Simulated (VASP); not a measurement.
# PbO (R-3m) in VASP: notebook

PbO is run at these levels: PBE, r2SCAN; tasks: single point.

Program: VASP 6.6.1. These are calculated values, not measurements. Logs are shortened: lines on timing, memory, paths and dates and some standing lists are left out, and cuts for length are marked.

**1. The cell of the first run**

The structure is trigonal, space group R-3m (No. 166). The conventional cell has a = 4.496 Å, b = 4.496 Å, c = 5.366 Å, α = 90.00°, β = 90.00°, γ = 120.00°. Within 3.5 Å of Pb (site symmetry -3m) lie 8 O at 2.68 to 2.75 Å and 6 Pb at 3.15 Å. O (site symmetry -3m) has 8 Pb at 2.68 to 2.75 Å and 6 O at 3.15 Å within 3.5 Å.

**2. Single point, PBE (strain along [111] -2.6%)**

Input file INCAR:

```
SYSTEM = PbO
ALGO = Normal
EDIFF = 1E-6
ENCUT = 600
GGA = PE
GGA_COMPAT = .False.
ISIF = 2
ISMEAR = -1
LASPH = .True.
LCHARG = .True.
LELF = .True.
LREAL = .False.
LVHAR = .True.
LWAVE = .False.
NBANDS = 17
NELM = 120
PREC = Accurate
SIGMA = 0.02
```

Input file KPOINTS:

```
k-points
0
Gamma
  8 8 8
  0 0 0
```

Input file POSCAR:

```
PbO
1.0
    3.1522410082     -0.0271306380     -0.0271306380
   -0.0271306380      3.1522410082     -0.0271306380
   -0.0271306380     -0.0271306380      3.1522410082
Pb O
1 1
Direct
    0.0000000000      0.0000000000      0.0000000000
    0.5000000000      0.5000000000      0.5000000000
```

Potentials or basis: VASP PAW PBE potentials, release 64 (Pb_d, O).

On the command line:

```
$ cat potpaw_PBE.64/Pb_d/POTCAR potpaw_PBE.64/O/POTCAR > POTCAR
$ mpirun -np 1 vasp_std > vasp.out
```

OUTCAR:

```text
SYSTEM = PbO
   EDIFF = 1E-6
   ENCUT = 600
   GGA = PE
   ISIF = 2
   ISMEAR = -1
   LASPH = .True.
   LREAL = .False.
   NELM = 120
   PREC = Accurate

 ion  position               nearest neighbor table
   1  0.000  0.000  0.000-   2 2.68   2 2.68   2 2.75   2 2.75   2 2.75   2 2.75   2 2.75   2 2.75

   2  0.500  0.500  0.500-   1 2.68   1 2.68   1 2.75   1 2.75   1 2.75   1 2.75   1 2.75   1 2.75

  LATTYP: Found a trigonal (rhomboedric) cell.
 ALAT       =     3.1524745069
 COS(alpha) =    -0.0171369401

  Lattice vectors:

 A1 = (   3.1522410082,  -0.0271306380,  -0.0271306380)
 A2 = (  -0.0271306380,   3.1522410082,  -0.0271306380)
 A3 = (  -0.0271306380,  -0.0271306380,   3.1522410082)

Analysis of symmetry for initial positions (statically):
=====================================================================
 Subroutine PRICEL returns:
 Original cell was already a primitive cell.

 Routine SETGRP: Setting up the symmetry group for a
 trigonal (rhombohedral) supercell.

 Subroutine GETGRP returns: Found 12 space group operations
 (whereof 12 operations were pure point group operations)
 out of a pool of 12 trial point group operations.

The static configuration has the point symmetry D_3d.

Analysis of symmetry for dynamics (positions and initial velocities):
=====================================================================
 Subroutine PRICEL returns:
 Original cell was already a primitive cell.

 Routine SETGRP: Setting up the symmetry group for a
 trigonal (rhombohedral) supercell.

 Subroutine GETGRP returns: Found 12 space group operations
 (whereof 12 operations were pure point group operations)
 out of a pool of 12 trial point group operations.

The dynamic configuration has the point symmetry D_3d.

 Subroutine INISYM returns: Found 12 space group operations
 (whereof 12 operations are pure point group operations),
 and found     1 'primitive' translations

----------------------------------------------------------------------------------------

                                     Primitive cell

  volume of cell :      31.3156

  direct lattice vectors                    reciprocal lattice vectors
     3.152241008 -0.027130638 -0.027130638     0.317282041  0.002754483  0.002754483
    -0.027130638  3.152241008 -0.027130638     0.002754483  0.317282041  0.002754483
    -0.027130638 -0.027130638  3.152241008     0.002754483  0.002754483  0.317282041

  length of vectors
     3.152474507  3.152474507  3.152474507     0.317305953  0.317305953  0.317305953

  position of ions in fractional coordinates (direct lattice)
     0.000000000  0.000000000  0.000000000
     0.500000000  0.500000000  0.500000000

  ion indices of the primitive-cell ions
   primitive index   ion index
                 1           1
                 2           2

----------------------------------------------------------------------------------------

 KPOINTS: k-points

Automatic generation of k-mesh.
 Grid dimensions read from file:
 generate k-points for:    8    8    8

 Generating k-lattice:

  Cartesian coordinates                     Fractional coordinates (reciprocal lattice)
     0.039660255  0.000344310  0.000344310     0.125000000 -0.000000000  0.000000000
     0.000344310  0.039660255  0.000344310    -0.000000000  0.125000000  0.000000000
     0.000344310  0.000344310  0.039660255     0.000000000  0.000000000  0.125000000

  Length of vectors
     0.039663244  0.039663244  0.039663244

  Shift w.r.t. Gamma in fractional coordinates (k-lattice)
     0.000000000  0.000000000  0.000000000

 Subroutine IBZKPT returns following result:
 ===========================================

 Found     65 irreducible k-points:

 Following reciprocal coordinates:
            Coordinates               Weight
  0.000000  0.000000  0.000000      1.000000
  0.125000 -0.000000  0.000000      6.000000
  0.250000 -0.000000  0.000000      6.000000
  0.375000 -0.000000  0.000000      6.000000
  0.500000 -0.000000  0.000000      3.000000
  0.125000  0.125000  0.000000      6.000000
[... 16 lines left out ...]
  0.250000  0.125000  0.125000      6.000000
  0.375000  0.125000  0.125000      6.000000
 [... further k-points ...]
   k-points           NKPTS =     65   k-points in BZ     NKDIM =     65   number of bands    NBANDS=     17
   number of dos      NEDOS =    301   number of ions     NIONS =      2
   total plane-waves  NPLWV =  21952
   dimension x,y,z NGX =    28 NGY =   28 NGZ =   28
   dimension x,y,z NGXF=    56 NGYF=   56 NGZF=   56
   ions per type =               1   1
   NGX,Y,Z   is equivalent  to a cutoff of  14.77, 14.77, 14.77 a.u.
   NGXF,Y,Z  is equivalent  to a cutoff of  29.53, 29.53, 29.53 a.u.
 SYSTEM =  PbO
   PREC   = accura    normal or accurate (medium, high low for compatibility)
   ISTART =      0    job   : 0-new  1-cont  2-samecut
   ICHARG =      2    charge: 1-file 2-atom 10-const
   ISPIN  =      1    spin polarized calculation?
   LNONCOLLINEAR =      F non collinear calculations
   LSORBIT =      F    spin-orbit coupling
   LASPH  =      T    aspherical Exc in radial PAW
   ENCUT  =  600.0 eV  44.10 Ry    6.64 a.u.   6.30  6.30  6.30*2*pi/ulx,y,z
   NELM   =    120;   NELMIN=  2; NELMDL= -5     # of ELM steps
   EDIFF  = 0.1E-05   stopping-criterion for ELM
   LREAL  =      F    real-space projection
   EDIFFG = 0.1E-04   stopping-criterion for IOM
   NSW    =      0    number of steps for IOM
   IBRION =     -1    ionic relax: 0-MD 1-quasi-New 2-CG
   NFREE  =      0    steps in history (QN), initial steepest desc. (CG)
   ISIF   =      2    stress and relaxation
   ISYM   =      2    0-nonsym 1-usesym 2-fastsym
   POTIM  = 0.5000    time-step for ionic-motion
   TEBEG  =    0.0;   TEEND  =   0.0 temperature during run
   PSTRESS=    0.0 pullay stress
   NELECT =      20.0000    total number of electrons
   NUPDOWN=      -1.0000    fix difference up-down
   EMIN   =  10.00;   EMAX   =-10.00  energy-range for DOS
   EFERMI =   0.00;   METHOD = LEGACY
   ISMEAR =    -1;   SIGMA  =   0.02  broadening in eV -4-tet -1-fermi 0-gaus
   EFERMI_NEDOS =   21; number of points for ismear=-14 and -15
   IALGO  =     38    algorithm
   IMIX   =      4    mixing-type and parameters
     AMIX     =   0.40;   BMIX     =  1.00
     AMIX_MAG =   1.60;   BMIX_MAG =  1.00
  volume/ion in A,a.u.               =      15.66       105.66
  Fermi-wavevector in a.u.,A,eV,Ry     =   1.409823  2.664178 27.042933  1.987600
  Thomas-Fermi vector in A             =   2.531839
   LORBIT       =      0    0 simple, 1 ext, 2 COOP (PROOUT), +10 PAW based schemes
   GGA     = PE    functional components
   LHFCALC =     F    Hartree Fock is set to
   AEXX    =    0.0000 exact exchange contribution
   IVDW    =     0    specifies the selected vdW correction
   LEPSILON=     F    determine dielectric tensor
   LRPA    =     F    only Hartree local field effects (RPA)
 non-spin polarized calculation
  energy-cutoff  :      600.00
  volume of cell :       31.32
 maximum number of plane-waves:      1058
 NGX is ok and might be reduce to    28

 number of electron      19.9999997 magnetization

 Free energy of the ion-electron system (eV)
  ---------------------------------------------------
  ext. energy  EPLUGINS =         0.00000000
  ---------------------------------------------------
  free energy    TOTEN  =        -9.71762381 eV

  energy without entropy =       -9.71762349  energy(sigma->0) =       -9.71762365

 E-fermi :   7.7914     XC(G=0): -11.4613

 val. band max:        7.5690225535   @ k =   0.5000   0.1250   0.0000
 cond. band min:       7.9860972048   @ k =   0.5000  -0.0000   0.0000
 fundamental gap:      0.4170746513
 Fermi energy:         7.7914270513

 k-point     1 :       0.0000    0.0000    0.0000
  band No.  band energies     occupation
      1      -9.8747      2.00000
      2      -9.3197      2.00000
      3      -9.3197      2.00000
      4      -8.5723      2.00000
      5      -8.5723      2.00000
      6      -8.5573      2.00000
[... 9 lines left out ...]
     16      25.5114      0.00000
     17      26.1737      0.00000

 k-point     2 :       0.1250   -0.0000    0.0000
  band No.  band energies     occupation
      1      -9.7714      2.00000
      2      -9.3140      2.00000
      3      -9.2447      2.00000
      4      -8.6031      2.00000
      5      -8.5958      2.00000
      6      -8.5631      2.00000
[... 9 lines left out ...]
     16      25.1777      0.00000
     17      26.1259      0.00000

 k-point     3 :       0.2500   -0.0000    0.0000
  band No.  band energies     occupation
      1      -9.5083      2.00000
      2      -9.3001      2.00000
      3      -9.0623      2.00000
      4      -8.6763      2.00000
      5      -8.6702      2.00000
      6      -8.5580      2.00000
[... 9 lines left out ...]
     16      23.3102      0.00000
     17      25.7984      0.00000

 k-point     4 :       0.3750   -0.0000    0.0000
  band No.  band energies     occupation
      1      -9.2862      2.00000
      2      -9.2100      2.00000
      3      -8.8927      2.00000
      4      -8.7482      2.00000
      5      -8.7439      2.00000
      6      -8.5520      2.00000
[... 9 lines left out ...]
     16      23.1757      0.00000
     17      26.2192      0.00000
[... 343 lines left out ...]
      1      -9.6126      2.00000
      2      -9.1982      2.00000
      3      -9.1982      2.00000
      4      -8.6284      2.00000
      5      -8.6284      2.00000
      6      -8.5708      2.00000
[... 9 lines left out ...]
     16      24.5219      0.00000
     17      24.5219      0.00000

 k-point    23 :       0.2500    0.1250    0.1250
  band No.  band energies     occupation
      1      -9.4980      2.00000
      2      -9.1852      2.00000
      3      -9.0128      2.00000
      4      -8.7052      2.00000
      5      -8.6294      2.00000
      6      -8.4921      2.00000
[... 9 lines left out ...]
     16      23.7335      0.00000
     17      24.0388      0.00000

 k-point    24 :       0.3750    0.1250    0.1250
  band No.  band energies     occupation
      1      -9.4357      2.00000
      2      -9.1714      2.00000
      3      -8.8351      2.00000
      4      -8.7821      2.00000
      5      -8.6154      2.00000
      6      -8.3514      2.00000
[... 9 lines left out ...]
     16      23.3762      0.00000
     17      24.8512      0.00000

 [... further k-points ...]

------------------------ aborting loop because EDIFF is reached ----------------------------------------

  FORCE on cell =-STRESS in cart. coord.  units (eV):
  Direction    XX          YY          ZZ          XY          YZ          ZX
  --------------------------------------------------------------------------------------
  -------------------------------------------------------------------------------------
  Total        1.2293861      1.2293861      1.2293861      0.0344239      0.0344239      0.0344239
  in kB       62.8981288     62.8981288     62.8981288      1.7612023      1.7612023      1.7612023
  external PRESSURE =      62.8981288 kB  Pullay stress =       0.0000000 kB

 VOLUME and BASIS-vectors are now :
 -----------------------------------------------------------------------------
  energy-cutoff  :      600.00
  volume of cell :       31.32
      direct lattice vectors                 reciprocal lattice vectors
     3.152241008 -0.027130638 -0.027130638     0.317282041  0.002754483  0.002754483
    -0.027130638  3.152241008 -0.027130638     0.002754483  0.317282041  0.002754483
    -0.027130638 -0.027130638  3.152241008     0.002754483  0.002754483  0.317282041

 POSITION                                       TOTAL-FORCE (eV/Angst)
 -----------------------------------------------------------------------------------
      0.00000      0.00000      0.00000        -0.000000     -0.000000      0.000000
      1.54899      1.54899      1.54899         0.000000      0.000000      0.000000
 -----------------------------------------------------------------------------------
    total drift:                               -0.000000      0.000000      0.000000

  FREE ENERGIE OF THE ION-ELECTRON SYSTEM (eV)
  ---------------------------------------------------
  free  energy   TOTEN  =        -9.7176238071 eV

  energy  without entropy=       -9.7176234897  energy(sigma->0) =       -9.71762365
```

Run time: 27 s. Hardware: 1 thread of Intel Xeon 8481C, shared host; peak memory 0.19 GiB.

Results:

* Free energy: -9.7176 eV
* Pressure: 6.3 GPa
* Band gap on the k mesh: 0.42 eV (least direct gap 0.82 eV)

Stress tensor (GPa, compression positive):
```
6.29 0.18 0.18
0.18 6.29 0.18
0.18 0.18 6.29
```

Caveat: the cell differs from its parent crystal (strain along [111] -2.6%); the cell stands under pressure; the structure was generated, so it needn't be the stable form of PbO; spin-orbit coupling is left out, which moves the levels of the heavy elements. A k mesh can miss the band edges.

**3. Single point, r2SCAN (strain along [111] -2.6%)**

POSCAR is that of step 2.

Input file INCAR.step1:

```
PREC     = Accurate       # precision mode
ENCUT    = 660            # plane-wave cutoff, eV
ISMEAR   = -1             # smearing method
SIGMA    = 0.02           # smearing width, eV
LREAL    = False          # projectors in reciprocal space
LASPH    = True           # aspherical terms in the spheres
NELM     = 120            # most SCF steps
NBANDS   = 17             # bands
GGA      = PE             # functional
ALGO     = Normal         # electronic algorithm
EDIFF    = 1E-5           # SCF threshold, eV
LWAVE    = True           # write WAVECAR
LCHARG   = False          # write CHGCAR
GGA_COMPAT= False
```

Input file INCAR.step2:

```
PREC     = Accurate       # precision mode
ENCUT    = 660            # plane-wave cutoff, eV
EDIFF    = 1E-6           # SCF threshold, eV
ISMEAR   = -1             # smearing method
SIGMA    = 0.02           # smearing width, eV
LREAL    = False          # projectors in reciprocal space
LASPH    = True           # aspherical terms in the spheres
NELM     = 120            # most SCF steps
ALGO     = Normal         # electronic algorithm
ISIF     = 2              # what is computed and relaxed
LWAVE    = False          # write WAVECAR
LCHARG   = False          # write CHGCAR
METAGGA  = R2SCAN         # meta-GGA
LMIXTAU  = True         
NBANDS   = 17             # bands
ISTART   = 1            
GGA_COMPAT= False
```

Input file KPOINTS:

```
Automatic mesh
0
Gamma
  8 8 8
```

Potentials or basis: VASP PAW PBE potentials, release 64 (Pb_d, O).

On the command line:

```
$ cat potpaw_PBE.64/Pb_d/POTCAR potpaw_PBE.64/O/POTCAR > POTCAR
$ cp INCAR.step1 INCAR
$ mpirun -np 1 vasp_std > vasp.out
$ cp INCAR.step2 INCAR
$ mpirun -np 1 vasp_std > vasp.out
```

Wall time 2.3 min (1 thread of Intel Xeon 8481C, shared host); peak memory 0.2 GiB.

The run converged. Its results:

* Free energy: -63.6566 eV
* Pressure: 3.2 GPa
* Band gap on the k mesh: 0.43 eV (least direct gap 0.51 eV)

Stress tensor (GPa, compression positive):
```
3.24 0.14 0.14
0.14 3.24 0.14
0.14 0.14 3.24
```

Levels at points of the mesh, in eV from the valence-band top:
```csv
k point,band 7,band 8,band 9,band 10,band 11,band 12,band 13,band 14
"(0.00, 0.00, 0.00)",-8.51,-2.07,-1.91,-1.91,9.33,9.33,9.66,10.61
"(0.50, 0.00, 0.00)",-9.40,-1.13,-1.09,-0.09,0.43,8.49,8.53,11.87
"(0.50, 0.50, 0.00)",-5.95,-4.84,-4.78,-1.12,4.36,4.54,10.78,11.61
"(0.50, 0.50, 0.50)",-3.28,-2.43,-2.43,-2.30,0.93,0.93,1.27,14.46
```

Caveat: the cell differs from its parent crystal (strain along [111] -2.6%); the cell stands under pressure; the structure was generated, so it needn't be the stable form of PbO; the PAW data sets were made with another functional, which shifts forces and pressure a little; spin-orbit coupling is left out, which moves the levels of the heavy elements.
